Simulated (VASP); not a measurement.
# VN (Fm-3m) in VASP: notebook

VN is run at these levels: r2SCAN; tasks: single point.

Program: VASP 6.6.1. These are calculated values, not measurements. Logs are shortened: lines on timing, memory, paths and dates and some standing lists are left out, and cuts for length are marked.

### 1 The cell of the first run

It takes space group Fm-3m (No. 225, cubic). The conventional cell has a = 4.138 Å, b = 4.138 Å, c = 4.138 Å, α = 90.00°, β = 90.00°, γ = 90.00°. Within 2.7 Å of V (site symmetry m-3m) lie 6 N at 2.07 Å. Within 2.7 Å of N (site symmetry m-3m) lie 6 V at 2.07 Å.

### 2 Single point, r2SCAN

POSCAR reads:

```
VN
1.0
    0.0000000000      2.0691300000      2.0691300000
    2.0691300000      0.0000000000      2.0691300000
    2.0691300000      2.0691300000      0.0000000000
V N
1 1
Direct
    0.0000000000      0.0000000000      0.0000000000
    0.5000000000      0.5000000000      0.5000000000
```

INCAR.step1 reads:

```
SYSTEM = VN
PREC = Accurate
ENCUT = 660
ISMEAR = -1
SIGMA = 0.1
LREAL = .False.
LASPH = .True.
NELM = 120
NBANDS = 16
GGA = PE
ALGO = Normal
EDIFF = 1E-5
LWAVE = .True.
LCHARG = .False.
GGA_COMPAT = .False.
```

INCAR.step2 reads:

```
SYSTEM = VN
PREC = Accurate
ENCUT = 660
EDIFF = 1E-6
ISMEAR = -1
SIGMA = 0.1
LREAL = .False.
LASPH = .True.
NELM = 120
ALGO = Normal
ISIF = 2
LWAVE = .False.
LCHARG = .False.
METAGGA = R2SCAN
LMIXTAU = .True.
NBANDS = 16
ISTART = 1
GGA_COMPAT = .False.
```

KPOINTS reads:

```
Automatic mesh
0
Gamma
  4 4 4
  0.5 0.5 0.5
```

Potentials or basis: VASP PAW PBE potentials, release 64 (V_sv, N).

The run is started by

```bash
> cat potpaw_PBE.64/V_sv/POTCAR potpaw_PBE.64/N/POTCAR > POTCAR
> cp INCAR.step1 INCAR
> mpirun -np 1 vasp_std > vasp.out
> cp INCAR.step2 INCAR
> mpirun -np 1 vasp_std > vasp.out
```

OUTCAR:

```text
SYSTEM = VN
   PREC = Accurate
   ENCUT = 660
   EDIFF = 1E-6
   ISMEAR = -1
   LREAL = .False.
   LASPH = .True.
   NELM = 120
   ISIF = 2
   METAGGA = R2SCAN
   ISTART = 1

 ion  position               nearest neighbor table
   1  0.000  0.000  0.000-   2 2.07   2 2.07   2 2.07   2 2.07   2 2.07   2 2.07
   2  0.500  0.500  0.500-   1 2.07   1 2.07   1 2.07   1 2.07   1 2.07   1 2.07

  LATTYP: Found a face centered cubic cell.
 ALAT       =     4.1382600000

  Lattice vectors:

 A1 = (   0.0000000000,   2.0691300000,   2.0691300000)
 A2 = (   2.0691300000,   0.0000000000,   2.0691300000)
 A3 = (   2.0691300000,   2.0691300000,   0.0000000000)

Analysis of symmetry for initial positions (statically):
=====================================================================
 Subroutine PRICEL returns:
 Original cell was already a primitive cell.

 Routine SETGRP: Setting up the symmetry group for a
 face centered cubic supercell.

 Subroutine GETGRP returns: Found 48 space group operations
 (whereof 48 operations were pure point group operations)
 out of a pool of 48 trial point group operations.

The static configuration has the point symmetry O_h .

Analysis of symmetry for dynamics (positions and initial velocities):
=====================================================================
 Subroutine PRICEL returns:
 Original cell was already a primitive cell.

 Routine SETGRP: Setting up the symmetry group for a
 face centered cubic supercell.

 Subroutine GETGRP returns: Found 48 space group operations
 (whereof 48 operations were pure point group operations)
 out of a pool of 48 trial point group operations.

The dynamic configuration has the point symmetry O_h .

 Subroutine INISYM returns: Found 48 space group operations
 (whereof 48 operations are pure point group operations),
 and found     1 'primitive' translations

----------------------------------------------------------------------------------------

                                     Primitive cell

  volume of cell :      17.7171

  direct lattice vectors                    reciprocal lattice vectors
     0.000000000  2.069130000  2.069130000    -0.241647456  0.241647456  0.241647456
     2.069130000  0.000000000  2.069130000     0.241647456 -0.241647456  0.241647456
     2.069130000  2.069130000  0.000000000     0.241647456  0.241647456 -0.241647456

  length of vectors
     2.926191708  2.926191708  2.926191708     0.418545671  0.418545671  0.418545671

  position of ions in fractional coordinates (direct lattice)
     0.000000000  0.000000000  0.000000000
     0.500000000  0.500000000  0.500000000

  ion indices of the primitive-cell ions
   primitive index   ion index
                 1           1
                 2           2

----------------------------------------------------------------------------------------

 KPOINTS: Automatic mesh

Automatic generation of k-mesh.
 Grid dimensions read from file:
 generate k-points for:    4    4    4

 Generating k-lattice:

  Cartesian coordinates                     Fractional coordinates (reciprocal lattice)
    -0.060411864  0.060411864  0.060411864     0.250000000  0.000000000  0.000000000
     0.060411864 -0.060411864  0.060411864     0.000000000  0.250000000  0.000000000
     0.060411864  0.060411864 -0.060411864     0.000000000  0.000000000  0.250000000

  Length of vectors
     0.104636418  0.104636418  0.104636418

  Shift w.r.t. Gamma in fractional coordinates (k-lattice)
     0.500000000  0.500000000  0.500000000

 Subroutine IBZKPT returns following result:
 ===========================================

 Found     10 irreducible k-points:

 Following reciprocal coordinates:
            Coordinates               Weight
  0.125000  0.125000  0.125000      8.000000
  0.375000  0.125000  0.125000     24.000000
 -0.375000  0.125000  0.125000     24.000000
 -0.125000  0.125000  0.125000     24.000000
  0.375000  0.375000  0.125000     24.000000
 -0.375000  0.375000  0.125000     48.000000
 -0.125000  0.375000  0.125000     48.000000
 -0.375000 -0.375000  0.125000     24.000000
  0.375000  0.375000  0.375000      8.000000
 -0.375000  0.375000  0.375000     24.000000
   k-points           NKPTS =     10   k-points in BZ     NKDIM =     10   number of bands    NBANDS=     16
   number of dos      NEDOS =    301   number of ions     NIONS =      2
   total plane-waves  NPLWV =  21952
   dimension x,y,z NGX =    28 NGY =   28 NGZ =   28
   dimension x,y,z NGXF=    56 NGYF=   56 NGZF=   56
   ions per type =               1   1
   NGX,Y,Z   is equivalent  to a cutoff of  15.91, 15.91, 15.91 a.u.
   NGXF,Y,Z  is equivalent  to a cutoff of  31.82, 31.82, 31.82 a.u.
 SYSTEM =  VN
   PREC   = accura    normal or accurate (medium, high low for compatibility)
   ISTART =      1    job   : 0-new  1-cont  2-samecut
   ICHARG =      0    charge: 1-file 2-atom 10-const
   ISPIN  =      1    spin polarized calculation?
   LNONCOLLINEAR =      F non collinear calculations
   LSORBIT =      F    spin-orbit coupling
   LASPH  =      T    aspherical Exc in radial PAW
   ENCUT  =  660.0 eV  48.51 Ry    6.96 a.u.   6.13  6.13  6.13*2*pi/ulx,y,z
   NELM   =    120;   NELMIN=  2; NELMDL=  0     # of ELM steps
   EDIFF  = 0.1E-05   stopping-criterion for ELM
   LREAL  =      F    real-space projection
   EDIFFG = 0.1E-04   stopping-criterion for IOM
   NSW    =      0    number of steps for IOM
   IBRION =     -1    ionic relax: 0-MD 1-quasi-New 2-CG
   NFREE  =      0    steps in history (QN), initial steepest desc. (CG)
   ISIF   =      2    stress and relaxation
   ISYM   =      2    0-nonsym 1-usesym 2-fastsym
   POTIM  = 0.5000    time-step for ionic-motion
   TEBEG  =    0.0;   TEEND  =   0.0 temperature during run
   PSTRESS=    0.0 pullay stress
   NELECT =      18.0000    total number of electrons
   NUPDOWN=      -1.0000    fix difference up-down
   EMIN   =  10.00;   EMAX   =-10.00  energy-range for DOS
   EFERMI =   0.00;   METHOD = LEGACY
   ISMEAR =    -1;   SIGMA  =   0.10  broadening in eV -4-tet -1-fermi 0-gaus
   EFERMI_NEDOS =   21; number of points for ismear=-14 and -15
   IALGO  =     38    algorithm
   IMIX   =      4    mixing-type and parameters
     AMIX     =   0.40;   BMIX     =  1.00
     AMIX_MAG =   1.60;   BMIX_MAG =  1.00
  volume/ion in A,a.u.               =       8.86        59.78
  Fermi-wavevector in a.u.,A,eV,Ry     =   1.645765  3.110045 36.851969  2.708543
  Thomas-Fermi vector in A             =   2.735507
   LORBIT       =      0    0 simple, 1 ext, 2 COOP (PROOUT), +10 PAW based schemes
   METAGGA = R2SCAN    functional components
   LHFCALC =     F    Hartree Fock is set to
   AEXX    =    0.0000 exact exchange contribution
   IVDW    =     0    specifies the selected vdW correction
   LEPSILON=     F    determine dielectric tensor
   LRPA    =     F    only Hartree local field effects (RPA)
 non-spin polarized calculation
  energy-cutoff  :      660.00
  volume of cell :       17.72
 maximum number of plane-waves:       687
 NGX is ok and might be reduce to    28
   NGX = 13   NGY = 13   NGZ = 13

 number of electron      18.0000002 magnetization

 Free energy of the ion-electron system (eV)
  ---------------------------------------------------
  ext. energy  EPLUGINS =         0.00000000
  ---------------------------------------------------
  free energy    TOTEN  =       -25.64224296 eV

  energy without entropy =      -25.59066541  energy(sigma->0) =      -25.61645419

 E-fermi :  11.8768     XC(G=0): -14.4680

 val. band max:       11.7503644362   @ k =  -0.1250   0.1250   0.1250
 cond. band min:      11.9576647122   @ k =  -0.3750   0.3750   0.3750
 fundamental gap:      0.2073002760
 Fermi energy:        11.8768193497

 k-point     1 :       0.1250    0.1250    0.1250
  band No.  band energies     occupation
      1     -56.2198      2.00000
      2     -28.8221      2.00000
      3     -28.7560      2.00000
      4     -28.7560      2.00000
      5      -6.7975      2.00000
      6       7.8206      2.00000
[... 8 lines left out ...]
     15      26.4373      0.00000
     16      31.8041      0.00000

 k-point     2 :       0.3750    0.1250    0.1250
  band No.  band energies     occupation
      1     -56.1800      2.00000
      2     -29.0517      2.00000
      3     -28.8342      2.00000
      4     -28.7709      2.00000
      5      -5.5012      2.00000
      6       4.6127      2.00000
[... 8 lines left out ...]
     15      25.2399      0.00000
     16      28.1779      0.00000

 k-point     3 :      -0.3750    0.1250    0.1250
  band No.  band energies     occupation
      1     -56.1566      2.00000
      2     -29.1962      2.00000
      3     -28.8339      2.00000
      4     -28.8101      2.00000
      5      -4.6017      2.00000
      6       3.1392      2.00000
[... 8 lines left out ...]
     15      26.3018      0.00000
     16      26.8542      0.00000

 k-point     4 :      -0.1250    0.1250    0.1250
  band No.  band energies     occupation
      1     -56.1966      2.00000
      2     -28.9424      2.00000
      3     -28.7953      2.00000
      4     -28.7854      2.00000
      5      -6.1154      2.00000
      6       5.5416      2.00000
[... 8 lines left out ...]
     15      25.9098      0.00000
     16      30.0817      0.00000

 k-point     5 :       0.3750    0.3750    0.1250
  band No.  band energies     occupation
      1     -56.1638      2.00000
      2     -29.0634      2.00000
      3     -28.8624      2.00000
      4     -28.8512      2.00000
      5      -5.4174      2.00000
      6       4.3894      2.00000
[... 8 lines left out ...]
     15      25.7215      0.00000
     16      26.7639      0.00000

 k-point     6 :      -0.3750    0.3750    0.1250
  band No.  band energies     occupation
      1     -56.1405      2.00000
      2     -29.0903      2.00000
      3     -28.9831      2.00000
      4     -28.8823      2.00000
      5      -4.9141      2.00000
      6       4.7191      2.00000
[... 8 lines left out ...]
     15      25.0615      0.00000
     16      25.4488      0.00000

 k-point     7 :      -0.1250    0.3750    0.1250
  band No.  band energies     occupation
      1     -56.1568      2.00000
      2     -29.1143      2.00000
      3     -28.9018      2.00000
      4     -28.8197      2.00000
      5      -4.9547      2.00000
      6       3.9580      2.00000
[... 8 lines left out ...]
     15      25.1711      0.00000
     16      26.5687      0.00000

 k-point     8 :      -0.3750   -0.3750    0.1250
  band No.  band energies     occupation
      1     -56.1406      2.00000
      2     -29.1274      2.00000
      3     -28.9292      2.00000
      4     -28.8908      2.00000
      5      -5.2358      2.00000
      6       4.7812      2.00000
[... 8 lines left out ...]
     15      25.0796      0.00000
     16      25.8737      0.00000

 k-point     9 :       0.3750    0.3750    0.3750
  band No.  band energies     occupation
      1     -56.1702      2.00000
      2     -29.1617      2.00000
      3     -28.7869      2.00000
      4     -28.7869      2.00000
      5      -4.9644      2.00000
      6       3.5327      2.00000
[... 8 lines left out ...]
     15      26.1396      0.00000
     16      28.0864      0.00000

 k-point    10 :      -0.3750    0.3750    0.3750
  band No.  band energies     occupation
      1     -56.1471      2.00000
      2     -29.1222      2.00000
      3     -28.9606      2.00000
      4     -28.8269      2.00000
      5      -4.7225      2.00000
      6       3.8875      2.00000
[... 8 lines left out ...]
     15      24.8890      0.00000
     16      26.3507      0.00000

------------------------ aborting loop because EDIFF is reached ----------------------------------------

  FORCE on cell =-STRESS in cart. coord.  units (eV):
  Direction    XX          YY          ZZ          XY          YZ          ZX
  --------------------------------------------------------------------------------------
  -------------------------------------------------------------------------------------
  Total       -0.8331144     -0.8331144     -0.8331144     -0.0000000     -0.0000000      0.0000000
  in kB      -75.3393558    -75.3393558    -75.3393558     -0.0000000     -0.0000000      0.0000000
  external PRESSURE =     -75.3393558 kB  Pullay stress =       0.0000000 kB

 VOLUME and BASIS-vectors are now :
 -----------------------------------------------------------------------------
  energy-cutoff  :      660.00
  volume of cell :       17.72
      direct lattice vectors                 reciprocal lattice vectors
     0.000000000  2.069130000  2.069130000    -0.241647456  0.241647456  0.241647456
     2.069130000  0.000000000  2.069130000     0.241647456 -0.241647456  0.241647456
     2.069130000  2.069130000  0.000000000     0.241647456  0.241647456 -0.241647456

 POSITION                                       TOTAL-FORCE (eV/Angst)
 -----------------------------------------------------------------------------------
      0.00000      0.00000      0.00000         0.000000      0.000000     -0.000000
      2.06913      2.06913      2.06913         0.000000     -0.000000      0.000000
 -----------------------------------------------------------------------------------
    total drift:                                0.000000      0.000000      0.000000

  FREE ENERGIE OF THE ION-ELECTRON SYSTEM (eV)
  ---------------------------------------------------
  free  energy   TOTEN  =       -25.6422429646 eV

  energy  without entropy=      -25.5906654110  energy(sigma->0) =      -25.61645419
```

It took 48 s on 1 thread of AMD EPYC 7R43 (Zen 3), shared host; peak memory 0.13 GiB.

What came out:

```
Free energy            : -25.6422 eV
Pressure               : -7.5 GPa
Band gap on the k mesh : zero (bands 9 and 10 overlap by 1.43 eV)
```

Levels at points of the mesh, in eV from the Fermi level:
```csv
k point,band 6,band 7,band 8,band 9,band 10,band 11,band 12,band 13
"(0.12, 0.12, 0.12)",-4.06,-3.68,-3.68,-1.17,-1.17,-0.75,0.96,0.96
```

Caveat: the k points lie up to 0.66 Å⁻¹ apart, too coarse for converged energies and pressures of a metal; the PAW data sets were made with another functional, which shifts forces and pressure a little; the run has no spin polarisation. With open d or f shells a metallic result of r2SCAN can be an artefact of self-interaction; +U or a hybrid may open a gap.

### 3 Single point, r2SCAN, collinear spin, ferromagnetic start

POSCAR is that of step 2.

INCAR.step1 reads:

```
PREC     = Accurate       # precision mode
ENCUT    = 660            # plane-wave cutoff, eV
ISMEAR   = -1             # smearing method
SIGMA    = 0.1            # smearing width, eV
LREAL    = F              # projectors in reciprocal space
LASPH    = T              # aspherical terms in the spheres
NELM     = 200            # most SCF steps
ISPIN    = 2              # spin polarisation
MAGMOM   = 2 0            # initial moments
LMAXMIX  = 4              # l up to which the mixer works
NBANDS   = 20             # bands
GGA      = PE             # functional
ALGO     = Normal         # electronic algorithm
EDIFF    = 1E-5           # SCF threshold, eV
LWAVE    = T              # write WAVECAR
LCHARG   = F              # write CHGCAR
GGA_COMPAT= F
```

INCAR.step2 reads:

```
PREC     = Accurate       # precision mode
ENCUT    = 660            # plane-wave cutoff, eV
EDIFF    = 1E-6           # SCF threshold, eV
ISMEAR   = -1             # smearing method
SIGMA    = 0.1            # smearing width, eV
LREAL    = F              # projectors in reciprocal space
LASPH    = T              # aspherical terms in the spheres
NELM     = 200            # most SCF steps
ALGO     = Normal         # electronic algorithm
ISIF     = 2              # what is computed and relaxed
LWAVE    = F              # write WAVECAR
LCHARG   = F              # write CHGCAR
ISPIN    = 2              # spin polarisation
MAGMOM   = 2 0            # initial moments
LORBIT   = 11             # projections on sites
LMAXMIX  = 4              # l up to which the mixer works
METAGGA  = R2SCAN         # meta-GGA
LMIXTAU  = T            
NBANDS   = 20             # bands
ISTART   = 1            
GGA_COMPAT= F
```

KPOINTS is that of step 2.

Potentials or basis: VASP PAW PBE potentials, release 64 (V_sv, N).

The run is started by

```bash
> cat potpaw_PBE.64/V_sv/POTCAR potpaw_PBE.64/N/POTCAR > POTCAR
> cp INCAR.step1 INCAR
> mpirun -np 1 vasp_std > vasp.out
> cp INCAR.step2 INCAR
> mpirun -np 1 vasp_std > vasp.out
```

Run time: 90 s. Hardware: 1 thread of AMD EPYC 7R43 (Zen 3), shared host; peak memory 0.16 GiB.

It converged, with:

| Property | Result |
| --- | --- |
| Free energy | -25.6422 eV |
| Pressure | -7.5 GPa |
| Band gap on the k mesh | zero (filled and empty bands overlap) |
| Net moment | 0.00 μB per cell |
| Valence electrons inside the program's atomic spheres | V 11.60; N 3.78 |

Levels at points of the mesh, in eV from the Fermi level:
Spin up:
```tsv
k point	band 7	band 8	band 9	band 10	band 11	band 12
(0.12, 0.12, 0.12)	-3.68	-3.68	-1.17	-1.17	-0.75	0.96
```
Spin down:
```tsv
k point	band 6	band 7	band 8	band 9	band 10	band 11	band 12	band 13
(0.12, 0.12, 0.12)	-4.06	-3.68	-3.68	-1.17	-1.17	-0.75	0.96	0.96
```

Caveat: the k points lie up to 0.66 Å⁻¹ apart, too coarse for converged energies and pressures of a metal; the PAW data sets were made with another functional, which shifts forces and pressure a little.
